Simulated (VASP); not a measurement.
A run of VASP 6.6.1 is set up as follows.

File INCAR:

```
SYSTEM = TiSi16
ALGO = Normal ; EDIFF = 1E-6
ENCUT = 520 ; GGA = PE
ISIF = 2 ; ISMEAR = 0
LASPH = .True. ; LCHARG = .False.
LREAL = Auto ; LWAVE = .False.
NBANDS = 52 ; NELM = 60
PREC = Accurate ; SIGMA = 0.02
```

File KPOINTS:

```
k-points
0
Gamma
  2 2 2
  0 0 0
```

Contents of POSCAR:

```
TiSi16
1.0
    0.0000000000      5.4300000000      5.4300000000
    5.4300000000      0.0000000000      5.4300000000
    5.4300000000      5.4300000000      0.0000000000
Si Ti
16 1
Direct
    0.0010284530     -0.0018976980      0.0002221915
    0.1233605893      0.1271283610      0.1224580110
   -0.0093315838      0.0023094843      0.5047470534
    0.1235918969      0.1303145488      0.6266276243
    0.0010349908      0.5007186004      0.0002127072
    0.1226037753      0.6274430018      0.1225776243
    0.0009134438      0.5029482505      0.4932327808
    0.1235767956      0.6195145488      0.6266290976
    0.5060476980      0.0021220994     -0.0102379374
    0.6271948435      0.1318841621      0.1219848987
    0.5047583794      0.0082432781      0.5025081031
    0.6286929098      0.1216361878      0.6281127993
    0.4930519337      0.5038966851     -0.0007751381
    0.6272045120      0.6189982505      0.1219827808
    0.5047367403      0.4845593923      0.5025102210
    0.6268793738      0.6236931860      0.6257952118
    0.3773755064     -0.1266458564      0.3759758748
```

Potentials or basis: VASP PAW PBE potentials, release 64 (Si, Ti_sv).

The run is started by

```bash
$ cat potpaw_PBE.64/Si/POTCAR potpaw_PBE.64/Ti_sv/POTCAR > POTCAR
$ mpirun -np 1 vasp_std > vasp.out
```

Q: Estimate the pressure.

A: 4.0 GPa.

Q: Estimate the band gap on the k mesh.

A: Zero (bands 38 and 39 overlap by 0.40 eV).

Q: What does it give for the largest force?

A: 0.016 eV/Å.

Stress tensor (GPa, compression positive):
```
 3.95  0.03  0.12
 0.03  4.14 -0.03
 0.12 -0.03  3.95
```

Caveat: the k points lie up to 0.50 Å⁻¹ apart.

Timing: the PBE single point behind this (17 atoms in its input) needed 2.8 min (wall time) on one MPI rank of Intel Xeon 6975P-C (Granite Rapids). The host was shared with other jobs, which can slow a run.
